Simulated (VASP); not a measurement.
Set up this calculation in VASP 6.6.1, as the native input.

```
Task                   : single point
Functional             : r2SCAN
Potentials or basis    : VASP PAW PBE potentials, release 64 (K_sv, I)
Cutoff                 : 520 eV
k mesh                 : 6 × 6 × 4
Occupations            : gaussian, width 0.01 eV
Spin                   : no spin polarisation
Dipole correction      : no
Further INCAR settings : ALGO = Normal; EDIFF = 1e-06; NBANDS = 24
```

Crystal: KI.

```xyz
4
Lattice="2.4741 -4.2848 0.0000 2.4741 4.2848 0.0000 0.0000 0.0000 8.6759" Properties=species:S:1:pos:R:3 pbc="T T T"
K     2.4741    0.0000    4.3379
K     2.4741    0.0000    0.0000
I     2.4741   -2.8571    2.1690
I     2.4741    2.8571    6.5069
```

One way to write it, as run:

POSCAR

```
KI
1.0
    2.4740981108     -4.2848179540      0.0000000000
    2.4740981108      4.2848179540      0.0000000000
    0.0000000000      0.0000000000      8.6758806029
K I
2 2
Direct
    0.5000000000      0.5000000000      0.5000000000
    0.5000000000      0.5000000000      0.0000000000
    0.8333973680      0.1666026320      0.2500000000
    0.1666026320      0.8333973680      0.7500000000
```

INCAR.step1

```
ALGO = Normal
EDIFF = 1E-4
ENCUT = 520
GGA = PE
ISMEAR = 0
LASPH = T
LCHARG = F
LREAL = F
LWAVE = T
NBANDS = 24
NELM = 60
PREC = Accurate
SIGMA = 0.01
```

INCAR.step2

```
ALGO = Normal
EDIFF = 1E-6
ENCUT = 520
ISIF = 2
ISMEAR = 0
ISTART = 1
LASPH = T
LCHARG = T
LELF = T
LMIXTAU = T
LREAL = F
LVHAR = T
LWAVE = F
METAGGA = R2SCAN
NBANDS = 24
NELM = 60
PREC = Accurate
SIGMA = 0.01
```

KPOINTS

```
k-points
0
Gamma
  6 6 4
```

Potentials or basis: VASP PAW PBE potentials, release 64 (K_sv, I).

Command:

```console
$ cat potpaw_PBE.64/K_sv/POTCAR potpaw_PBE.64/I/POTCAR > POTCAR
$ cp INCAR.step1 INCAR
$ mpirun -np 1 vasp_std > vasp.out
$ cp INCAR.step2 INCAR
$ mpirun -np 1 vasp_std > vasp.out
```

Results of the run:

```yaml
Pressure: -0.3 GPa
Band_gap_on_the_k_mesh: 4.42 eV
```

Caveat: the PAW data sets were made with another functional, which shifts forces and pressure a little; spin-orbit coupling is left out, which moves the levels of the heavy elements.

Wall time 14 min on 1 thread of AMD EPYC 7R13 Processor (Zen 3) (shared host), peak memory 0.42 GiB.
